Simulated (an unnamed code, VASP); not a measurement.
# Lu: VASP beside the unnamed code

POSCAR

```
Lu
1.0
    3.0876957475      0.0000000000      0.0000000000
    0.0000000000      3.0876957475      0.0000000000
    0.0000000000      0.0000000000      3.0876957475
Lu
1
Direct
    0.0000000000      0.0000000000      0.0000000000
```

Contents of INCAR.step1:

```
SYSTEM = Lu
  PREC = Accurate
  ENCUT = 520
  ISMEAR = -1
  SIGMA = 0.1
  LREAL = .False.
  LASPH = .True.
  NELM = 80
  NBANDS = 18
  GGA = PE
  ALGO = Normal
  EDIFF = 1E-4
  LWAVE = .True.
  LCHARG = .False.
```

The input INCAR.step2:

```
SYSTEM = Lu
  PREC = Accurate
  ENCUT = 520
  EDIFF = 1E-7
  ISMEAR = -1
  SIGMA = 0.1
  LREAL = .False.
  LASPH = .True.
  NELM = 80
  ALGO = Normal
  ISIF = 2
  LWAVE = .False.
  LCHARG = .False.
  METAGGA = R2SCAN
  LMIXTAU = .True.
  NBANDS = 18
  ISTART = 1
```

The input KPOINTS:

```
Automatic mesh
0
Gamma
  11 11 11
  0 0 0
```

Input for the unnamed code:

```yaml
crystal:
  lattice:
    - [3.0876957475, 0.0, 0.0]
    - [0.0, 3.0876957475, 0.0]
    - [0.0, 0.0, 3.0876957475]
  atoms:
    - { symbol: Lu, position: [0.0, 0.0, 0.0] }
hamiltonian:
  xc: r2scan
  pseudopotentials:
    kind: paw
    paw:
      Lu: "pseudopotentials/Lu.paw"
basis:
  ecutwfc: 500
  fft_grid_basis: typed
kpoints:
  mp_grid: { grid: [11, 11, 11], shift: [0, 0, 0] }
magnetization:
  spin_polarized: false
scf:
  occupations: { method: fermi_dirac, width: 0.1 }
  lower_state_search: "off"
output:
  stress: true
```

Alike in both runs: task single point; functional r2SCAN; k mesh 11 × 11 × 11; occupations fermi-dirac, width 0.1 eV; no spin polarisation.

|  | VASP | unnamed code |
| --- | --- | --- |
| version | VASP 6.6.1 | unnamed code |
| potentials or method | VASP PAW PBE potentials, release 64 (Lu) | plane waves (500 eV) with PAW, scalar-relativistic |
| plane-wave cutoff (eV) | 520 | 500 |
| valence electrons in the cell | 25 | 25 |

The unnamed code gave:

| Quantity | Value |
| --- | --- |
| pressure (GPa) | 2.8 |

Problem. What did VASP give for the same quantities?

Solution. Pressure (GPa): 3.2.

VASP's potentials were made for PBE, not for r2SCAN.

Neither program's run includes spin-orbit coupling.

Cost of the runs:

|  | VASP | unnamed code |
| --- | --- | --- |
| wall time | not given | 5.8 s |
| run on | 1 core | 1 thread |
| processor | Intel Xeon 8259CL | Intel Xeon Platinum 8259CL (Skylake/Cascade Lake) |
| launch command | `mpirun -np 1 vasp_std > vasp.out` | `dft run input.yaml --threads 1 --pin off --max-ram 3584MiB --backend cpu --events-out ev --progress --plain --runs-dir out` |

Each time is that of a single run on a host shared with other jobs, which can slow it. A run may also have computed things that aren't shown. The unnamed code was a development build.
